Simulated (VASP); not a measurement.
**YbN: single point with PBE**

YbN:

```xyz
2
Lattice="2.9097 0.0000 0.0000 0.0000 2.9097 0.0000 0.0000 0.0000 2.9097" Properties=species:S:1:pos:R:3 pbc="T T T"
Yb    0.0000    0.0000    0.0000
N     1.4548    1.4548    1.4548
```

```json
{
  "Program": "VASP 6.6.1",
  "Task": "single point",
  "Functional": "PBE",
  "Potentials or basis": "VASP PAW PBE potentials, release 64 (Yb, N)",
  "Cutoff": "600 eV",
  "k mesh": "9 × 9 × 9",
  "Occupations": "fermi-dirac, width 0.05 eV",
  "Spin": "collinear spin, ferromagnetic start",
  "Starting moments": "[2.5, 0.0] μB"
}
```

```yaml
Pressure: 9.1 GPa
Net_moment: 0.46 μB per cell
Site_moments: Yb +0.30; N +0.11 μB
Valence_electrons_inside_the_program's_atomic_spheres: Yb 22.34; N 3.61
```

Levels at points of the mesh, in eV from the Fermi level:
Spin up:
```
           k point  band 12  band 13  band 14  band 15  band 16  band 17  band 18  band 19
(0.00, 0.00, 0.00)    -0.83     0.57     0.57     0.57     0.60     0.60     4.93     9.64
```
Spin down:
```
           k point  band 12  band 13  band 14  band 15  band 16  band 17
(0.00, 0.00, 0.00)    -0.37     0.58     0.58     0.81     0.81     0.81
```

Run time: 120 s on 1 thread of Intel Xeon 8259CL, on a shared host, peak memory 0.19 GiB.

Caveat: the cell stands under pressure; spin-orbit coupling is left out, which moves the levels of the heavy elements. With open d or f shells a metallic result of PBE can be an artefact of self-interaction; +U or a hybrid may open a gap.
